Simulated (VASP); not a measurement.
# Br (P3_121) in VASP: relaxation of cell and atoms with PBE

Aim: the relaxation of cell and atoms of Br with PBE.

Program: VASP 6.6.1. These are calculated values, not measurements. Logs are shortened: lines on timing, memory, paths and dates and some standing lists are left out, and cuts for length are marked.

## 1. The cell of the first run

Symmetry: P3_121, No. 152, trigonal system. The conventional cell has a = 4.631 Å, b = 4.631 Å, c = 7.432 Å, α = 90.00°, β = 90.00°, γ = 120.00°. Br (site symmetry 2) has 2 Br at 2.57 Å within 3.4 Å.

## 2. Relaxation of cell and atoms, PBE

Input file INCAR:

```
SYSTEM = Br
PREC = Accurate
ENCUT = 600
EDIFF = 1E-6
ISMEAR = 0
SIGMA = 0.1
LREAL = .False.
LASPH = .True.
NELM = 80
ALGO = Normal
ISIF = 3
LWAVE = .False.
LCHARG = .False.
GGA = PE
IBRION = 2
NSW = 100
EDIFFG = -0.01
```

Input file KPOINTS:

```
Automatic mesh
0
Gamma
  12 12 6
  0 0 0
```

Input file POSCAR:

```
Br
1.0
    4.6307530001      0.0000000000      0.0000000000
   -2.3153765000      4.0103497367      0.0000000000
    0.0000000000      0.0000000000      7.4317020428
Br
3
Direct
    0.0850777576      0.0000000000      0.3333333333
    0.0000000000      0.0850777576      0.6666666667
    0.9149222424      0.9149222424      0.0000000000
```

Potentials or basis: VASP PAW PBE potentials, release 64 (Br).

Run with:

```
> cat potpaw_PBE.64/Br/POTCAR > POTCAR
> mpirun -np 1 vasp_std > vasp.out
```

OUTCAR:

```text
SYSTEM = Br
   PREC = Accurate
   ENCUT = 600
   EDIFF = 1E-6
   ISMEAR = 0
   LREAL = .False.
   LASPH = .True.
   NELM = 80
   ISIF = 3
   GGA = PE
   IBRION = 2
   NSW = 100
   EDIFFG = -0.01

 ion  position               nearest neighbor table
   1  0.085  0.000  0.333-   3 2.57   2 2.57
   2  0.000  0.085  0.667-   3 2.57   1 2.57
   3  0.915  0.915  0.000-   2 2.57   1 2.57

  LATTYP: Found a hexagonal cell.
 ALAT       =     4.6307530001
 C/A-ratio  =     1.6048582256

  Lattice vectors:

 A1 = (   4.6307530001,   0.0000000000,   0.0000000000)
 A2 = (  -2.3153765000,   4.0103497367,   0.0000000000)
 A3 = (   0.0000000000,   0.0000000000,   7.4317020428)

Analysis of symmetry for initial positions (statically):
=====================================================================
 Subroutine PRICEL returns:
 Original cell was already a primitive cell.

 Routine SETGRP: Setting up the symmetry group for a
 hexagonal supercell.

 Subroutine GETGRP returns: Found  6 space group operations
 (whereof  2 operations were pure point group operations)
 out of a pool of 24 trial point group operations.

The static configuration has the point symmetry C_2 .
 The point group associated with its full space group is D_3 .

Analysis of symmetry for dynamics (positions and initial velocities):
=====================================================================
 Subroutine PRICEL returns:
 Original cell was already a primitive cell.

 Routine SETGRP: Setting up the symmetry group for a
 hexagonal supercell.

 Subroutine GETGRP returns: Found  6 space group operations
 (whereof  2 operations were pure point group operations)
 out of a pool of 24 trial point group operations.

The dynamic configuration has the point symmetry C_2 .
 The point group associated with its full space group is D_3 .

 Subroutine INISYM returns: Found  6 space group operations
 (whereof  2 operations are pure point group operations),
 and found     1 'primitive' translations

----------------------------------------------------------------------------------------

                                     Primitive cell

  volume of cell :     138.0137

  direct lattice vectors                    reciprocal lattice vectors
     4.630753000  0.000000000  0.000000000     0.215947601  0.124677405  0.000000000
    -2.315376500  4.010349737  0.000000000     0.000000000  0.249354811  0.000000000
     0.000000000  0.000000000  7.431702043     0.000000000  0.000000000  0.134558678

  length of vectors
     4.630753000  4.630753000  7.431702043     0.249354811  0.249354811  0.134558678

  position of ions in fractional coordinates (direct lattice)
     0.085077758  0.000000000  0.333333333
     1.000000000  0.085077758  0.666666667
     0.914922242  0.914922242  0.000000000

  ion indices of the primitive-cell ions
   primitive index   ion index
                 1           1
                 2           2
                 3           3

----------------------------------------------------------------------------------------

 KPOINTS: Automatic mesh

Automatic generation of k-mesh.
 Grid dimensions read from file:
 generate k-points for:   12   12    6

 Generating k-lattice:

  Cartesian coordinates                     Fractional coordinates (reciprocal lattice)
     0.017995633  0.010389784  0.000000000     0.083333333  0.000000000  0.000000000
     0.000000000  0.020779568  0.000000000     0.000000000  0.083333333  0.000000000
     0.000000000  0.000000000  0.022426446     0.000000000  0.000000000  0.166666667

  Length of vectors
     0.020779568  0.020779568  0.022426446

  Shift w.r.t. Gamma in fractional coordinates (k-lattice)
     0.000000000  0.000000000  0.000000000

 Subroutine IBZKPT returns following result:
 ===========================================

 Found    100 irreducible k-points:

 Following reciprocal coordinates:
            Coordinates               Weight
  0.000000  0.000000  0.000000      1.000000
  0.083333 -0.000000  0.000000      6.000000
  0.166667  0.000000  0.000000      6.000000
  0.250000 -0.000000  0.000000      6.000000
  0.333333 -0.000000  0.000000      6.000000
  0.416667 -0.000000  0.000000      6.000000
[... 16 lines left out ...]
  0.166667  0.000000  0.166667      6.000000
  0.000000  0.166667  0.166667      6.000000
 [... further k-points ...]
   k-points           NKPTS =    100   k-points in BZ     NKDIM =    100   number of bands    NBANDS=     14
   number of dos      NEDOS =    301   number of ions     NIONS =      3
   total plane-waves  NPLWV =  96000
   dimension x,y,z NGX =    40 NGY =   40 NGZ =   60
   dimension x,y,z NGXF=    80 NGYF=   80 NGZF=  120
   ions per type =               3
   NGX,Y,Z   is equivalent  to a cutoff of  14.36, 14.36, 13.42 a.u.
   NGXF,Y,Z  is equivalent  to a cutoff of  28.72, 28.72, 26.84 a.u.
 SYSTEM =  Br
   PREC   = accura    normal or accurate (medium, high low for compatibility)
   ISTART =      0    job   : 0-new  1-cont  2-samecut
   ICHARG =      2    charge: 1-file 2-atom 10-const
   ISPIN  =      1    spin polarized calculation?
   LNONCOLLINEAR =      F non collinear calculations
   LSORBIT =      F    spin-orbit coupling
   LASPH  =      T    aspherical Exc in radial PAW
   ENCUT  =  600.0 eV  44.10 Ry    6.64 a.u.   9.25  9.25 14.84*2*pi/ulx,y,z
   NELM   =     80;   NELMIN=  2; NELMDL= -5     # of ELM steps
   EDIFF  = 0.1E-05   stopping-criterion for ELM
   LREAL  =      F    real-space projection
   EDIFFG = -.1E-01   stopping-criterion for IOM
   NSW    =    100    number of steps for IOM
   IBRION =      2    ionic relax: 0-MD 1-quasi-New 2-CG
   NFREE  =      1    steps in history (QN), initial steepest desc. (CG)
   ISIF   =      3    stress and relaxation
   ISYM   =      2    0-nonsym 1-usesym 2-fastsym
   POTIM  = 0.5000    time-step for ionic-motion
   TEBEG  =    0.0;   TEEND  =   0.0 temperature during run
   PSTRESS=    0.0 pullay stress
   NELECT =      21.0000    total number of electrons
   NUPDOWN=      -1.0000    fix difference up-down
   EMIN   =  10.00;   EMAX   =-10.00  energy-range for DOS
   EFERMI =   0.00;   METHOD = LEGACY
   ISMEAR =     0;   SIGMA  =   0.10  broadening in eV -4-tet -1-fermi 0-gaus
   EFERMI_NEDOS =   21; number of points for ismear=-14 and -15
   IALGO  =     38    algorithm
   IMIX   =      4    mixing-type and parameters
     AMIX     =   0.40;   BMIX     =  1.00
     AMIX_MAG =   1.60;   BMIX_MAG =  1.00
  volume/ion in A,a.u.               =      46.00       310.45
  Fermi-wavevector in a.u.,A,eV,Ry     =   0.873992  1.651604 10.392962  0.763861
  Thomas-Fermi vector in A             =   1.993460
   LORBIT       =      0    0 simple, 1 ext, 2 COOP (PROOUT), +10 PAW based schemes
   GGA     = PE    functional components
   LHFCALC =     F    Hartree Fock is set to
   AEXX    =    0.0000 exact exchange contribution
   IVDW    =     0    specifies the selected vdW correction
   LEPSILON=     F    determine dielectric tensor
   LRPA    =     F    only Hartree local field effects (RPA)
 conjugate gradient relaxation of ions
 non-spin polarized calculation
 Gauss-broadening in eV      SIGMA  =   0.10
  energy-cutoff  :      600.00
  volume of cell :      138.01
 maximum number of plane-waves:      4638
 NGX is ok and might be reduce to    40

--------------------------------------- Ionic step        1  -------------------------------------------

 number of electron      20.9999997 magnetization

 Free energy of the ion-electron system (eV)
  ---------------------------------------------------
  ext. energy  EPLUGINS =         0.00000000
  ---------------------------------------------------
  free energy    TOTEN  =        -4.81707916 eV

  energy without entropy =       -4.81704562  energy(sigma->0) =       -4.81706239

------------------------ aborting loop because EDIFF is reached ----------------------------------------

  FORCE on cell =-STRESS in cart. coord.  units (eV):
  Direction    XX          YY          ZZ          XY          YZ          ZX
  --------------------------------------------------------------------------------------
  -------------------------------------------------------------------------------------
  Total        0.0337109      0.0337109     -0.6864217      0.0000000     -0.0000000      0.0000000
  in kB        0.3913439      0.3913439     -7.9685530      0.0000000     -0.0000000      0.0000000
  external PRESSURE =      -2.3952884 kB  Pullay stress =       0.0000000 kB
[... 92 lines left out ...]
  FREE ENERGIE OF THE ION-ELECTRON SYSTEM (eV)
  ---------------------------------------------------
  free  energy   TOTEN  =        -4.8190206997 eV

  energy  without entropy=       -4.8190007454  energy(sigma->0) =       -4.81901072

[... ionic steps 4 to 8 ...]

--------------------------------------- Ionic step        9  -------------------------------------------

 number of electron      21.0000003 magnetization

------------------------ aborting loop because EDIFF is reached ----------------------------------------

  FORCE on cell =-STRESS in cart. coord.  units (eV):
  Direction    XX          YY          ZZ          XY          YZ          ZX
  --------------------------------------------------------------------------------------
  -------------------------------------------------------------------------------------
  Total       -0.0033772     -0.0033772     -0.0839051     -0.0000000      0.0000000      0.0000000
  in kB       -0.0376681     -0.0376681     -0.9358396     -0.0000000      0.0000000      0.0000000
  external PRESSURE =      -0.3370586 kB  Pullay stress =       0.0000000 kB
[... 59 lines left out ...]
  energy  without entropy=       -4.8201362990  energy(sigma->0) =       -4.82014380

--------------------------------------- Ionic step       11  -------------------------------------------

 number of electron      21.0000003 magnetization

 Free energy of the ion-electron system (eV)
  ---------------------------------------------------
  ext. energy  EPLUGINS =         0.00000000
  ---------------------------------------------------
  free energy    TOTEN  =        -4.82015479 eV

  energy without entropy =       -4.82013942  energy(sigma->0) =       -4.82014710

 E-fermi :  -1.8922     XC(G=0):  -6.3152

 val. band max:       -2.1349408564   @ k =   0.0000   0.0000   0.1667
 cond. band min:      -1.6279354355   @ k =   0.0000   0.0000   0.3333
 fundamental gap:      0.5070054209
 Fermi energy:        -1.8922139959

 k-point     1 :       0.0000    0.0000    0.0000
  band No.  band energies     occupation
      1     -17.6303      2.00000
      2     -15.7081      2.00000
      3     -15.7081      2.00000
      4      -5.9839      2.00000
      5      -5.9839      2.00000
      6      -4.2595      2.00000
      7      -4.2595      2.00000
      8      -3.2962      2.00000
      9      -2.9192      2.00000
     10      -2.6049      2.00000
     11      -2.6049      2.00000
     12       1.4157      0.00000
     13       2.7330      0.00000
     14       5.0192      0.00000
[... 375 lines left out ...]
 k-point    24 :       0.0000    0.1667    0.1667
  band No.  band energies     occupation
      1     -17.5605      2.00000
      2     -16.2256      2.00000
      3     -15.1896      2.00000
      4      -6.9085      2.00000
      5      -5.1820      2.00000
      6      -4.3973      2.00000
      7      -3.9694      2.00000
      8      -3.6234      2.00000
      9      -3.1383      2.00000
     10      -2.7561      2.00000
     11      -2.1503      1.99974
     12       1.0426      0.00000
     13       3.2938      0.00000
     14       4.7511      0.00000

 [... further k-points ...]

------------------------ aborting loop because EDIFF is reached ----------------------------------------

  FORCE on cell =-STRESS in cart. coord.  units (eV):
  Direction    XX          YY          ZZ          XY          YZ          ZX
  --------------------------------------------------------------------------------------
  -------------------------------------------------------------------------------------
  Total       -0.0022504     -0.0022504      0.0014518     -0.0000000      0.0000000      0.0000000
  in kB       -0.0250729     -0.0250729      0.0161750     -0.0000000      0.0000000      0.0000000
  external PRESSURE =      -0.0113236 kB  Pullay stress =       0.0000000 kB
[... 18 lines left out ...]
  FREE ENERGIE OF THE ION-ELECTRON SYSTEM (eV)
  ---------------------------------------------------
  free  energy   TOTEN  =        -4.8201547890 eV

  energy  without entropy=       -4.8201394161  energy(sigma->0) =       -4.82014710

 reached required accuracy - stopping structural energy minimisation
```

Wall time 8.7 min (1 thread of Intel Xeon 6975P-C (Granite Rapids), shared host); peak memory 0.45 GiB.

What came out:

```
Free energy                           : -4.8202 eV
Relaxed volume                        : 47.93 Å³/atom
Relaxed cell                          : a = 4.743 Å, b = 4.743 Å, c = 7.382 Å, α = 90.00°, β = 90.00°, γ = 120.00°
Space group after relaxing (to 0.1 Å) : P3_121 (No. 152)
Energy gained by relaxing             : 1.0 meV/atom
Ionic steps                           : 11
Pressure after relaxing               : 0.0 GPa
Band gap on the k mesh                : zero (an odd number of electrons rules out a gap without spin polarisation)
```

Step by step:
```tsv
step	energy change (eV)	largest force (eV/Å)	pressure (GPa)	volume (Å³)
1	0.0000	0.0122	-0.24	138.01
2	0.0000	0.0537	0.34	136.64
3	-0.0019	0.0198	0.04	137.32
4	-0.0021	0.0164	0.04	137.51
5	-0.0024	0.0064	0.03	138.09
6	-0.0026	0.0136	0.02	139.24
7	-0.0027	0.0126	0.01	139.68
8	-0.0029	0.0108	0.00	140.99
9	-0.0030	0.0065	-0.03	143.65
10	-0.0031	0.0003	0.01	143.85
11	-0.0031	0.0014	0.00	143.80
```

Final structure:
```
CELL_PARAMETERS angstrom
4.74255 0.00000 0.00000
-2.37128 4.10717 0.00000
0.00000 0.00000 7.38250
ATOMIC_POSITIONS crystal
Br 0.08471 0.00000 0.33333
Br 0.00000 0.08471 0.66667
Br 0.91529 0.91529 0.00000
```

Levels at points of the mesh, in eV from the Fermi level:
```
           k point  band 8  band 9  band 10  band 11  band 12  band 13
(0.00, 0.00, 0.00)   -1.40   -1.03    -0.71    -0.71     3.31     4.63
(0.50, 0.00, 0.00)   -1.61   -1.35    -0.89    -0.81     3.23     6.33
(0.00, 0.00, 0.50)   -1.88   -0.68    -0.68     1.04     1.04     5.29
(0.50, 0.00, 0.50)   -2.16   -0.91    -0.75     1.03     1.10     6.72
```

Caveat: this functional lacks dispersion, which binds layers or chains, so the pressure and a relaxed spacing across them are unreliable; an odd number of electrons without spin polarisation forces a metal; a magnetic or distorted state may lie lower.

The gap in the log of VASP goes by the Fermi energy; the results here count the filled bands.